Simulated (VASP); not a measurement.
Si4S:

```
Si S
1.0
     2.30291    1.32958    4.63539
    -2.30291    1.32958    4.63539
     0.00000   -2.65917    4.63539
Si S
4 1
Direct
  0.50000 0.50000 0.00000
  0.00000 0.50000 0.50000
  0.50000 0.00000 0.50000
  0.00000 0.00000 0.00000
  0.50000 0.50000 0.50000
```

The cell was generated, and may not be a known phase.

```yaml
Program: VASP 6.6.1
Task: relaxation of cell and atoms
Functional: PBE
Potentials_or_basis: VASP PAW PBE potentials, release 64 (Si, S)
Cutoff: 500 eV
k_mesh: 4 × 4 × 4
Occupations: gaussian, width 0.2 eV
Spin: no spin polarisation
```

At the start: pressure 17.6 GPa; volume 17.03 Å³/atom.

**Question.** How do energy, volume and symmetry change on relaxing?

**Answer.** Over 10 steps the energy falls by 245.8 meV/atom and the volume is 19.19 Å³/atom (+12.7 %); space group R-3m (No. 166, to 0.1 Å) before and after.

The path:
| step | energy change (eV) | largest force (eV/Å) | pressure (GPa) | volume (Å³) |
| --- | --- | --- | --- | --- |
| 1 | 0.0000 | 0.0000 | 17.60 | 85.16 |
| 2 | -0.9692 | 0.0000 | -4.45 | 109.69 |
| 3 | -1.0668 | 0.0000 | -1.03 | 100.88 |
| 4 | -1.0703 | 0.0000 | -1.85 | 102.47 |
| 5 | -1.0705 | 0.0000 | -1.67 | 102.11 |
| 6 | -1.1442 | 0.0000 | -0.96 | 99.69 |
| 7 | -1.2016 | 0.0000 | 0.21 | 96.31 |
| 8 | -1.1667 | 0.0000 | 3.88 | 89.40 |
| 9 | -1.2118 | 0.0000 | 1.12 | 94.23 |
| 10 | -1.2292 | 0.0000 | 0.11 | 95.94 |

Final structure:
```
Si S
1.0
     2.58034    1.48976    4.15973
    -2.58034    1.48976    4.15973
     0.00000   -2.97953    4.15973
Si S
4 1
Cartesian
  0.0000 1.4898 4.1597
  -1.2902 -0.7449 4.1597
  -1.2902 0.7449 8.3195
  0.0000 -2.9795 4.1597
  0.0000 0.0000 6.2396
```

Caveat: the k points lie up to 0.37 Å⁻¹ apart in the final cell, too coarse for converged energies and pressures of a metal.

Cost: the PBE cell relaxation behind this (5 atoms in its input) took 5.6 min of wall time on one MPI rank of Intel Xeon (Emerald Rapids). The command was `mpirun -np 1 vasp_std > vasp.out`. The host was shared with other jobs.
